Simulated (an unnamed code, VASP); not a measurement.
# AlCo: VASP beside the unnamed code

```
Al Co
1.0
     2.63801    0.00000    0.00000
     0.00000    2.85190    0.00000
     0.00000    0.00000    2.85190
Al Co
1 1
Direct
  0.00000 0.00000 0.00000
  0.50000 0.50000 0.50000
```

Change from the starting cell: strain -0.0750 x Voigt [1, 0, 0, 0, 0, 0], atoms carried along.

Alike in both runs: task single point; functional PBE; k mesh 22 × 22 × 22; occupations gaussian, width 0.15 eV; no spin polarisation.

|  | VASP | unnamed code |
| --- | --- | --- |
| version | VASP 6.6.1 | unnamed code |
| potentials or method | VASP PAW PBE potentials, release 64 (Al, Co) | scalar-relativistic, plane waves, PAW |
| plane-wave cutoff (eV) | 520 | 420 |
| valence electrons in the cell | 12 | 20 |

```csv
,VASP,unnamed code,unnamed code less VASP
gap on the k mesh at the Fermi level (eV),none,none,-
pressure (GPa),17.4,17.6,+0.15
"traceless stress, the component that is largest in VASP (GPa)",13.64,13.66,+0.025
```

A gap of «none» marks a metal or a gap that the smearing closes. With one functional, cell and mesh, what is left measures potentials, basis and numerics. VASP's potentials hold 12 valence electrons a cell and the unnamed code's 20, so a difference there can come from the potentials and not from the codes.

Cost of the runs:

|  | VASP | unnamed code |
| --- | --- | --- |
| wall time | not given | 15 s |
| run on | 1 core | 1 thread |
| processor | AMD EPYC 9R45 (Zen 5) | Arm Neoverse V1 |
| launch command | `mpirun -np 1 vasp_std > vasp.out` | `dft run input.yaml --threads 1 --pin off --max-ram 2560MiB --backend cpu --events-out ev --progress --plain --runs-dir out` |

Each time is that of a single run on a shared host, so it is rough. A run may also have computed things that aren't shown. The unnamed code was a development build. These times show the scale of the cost.
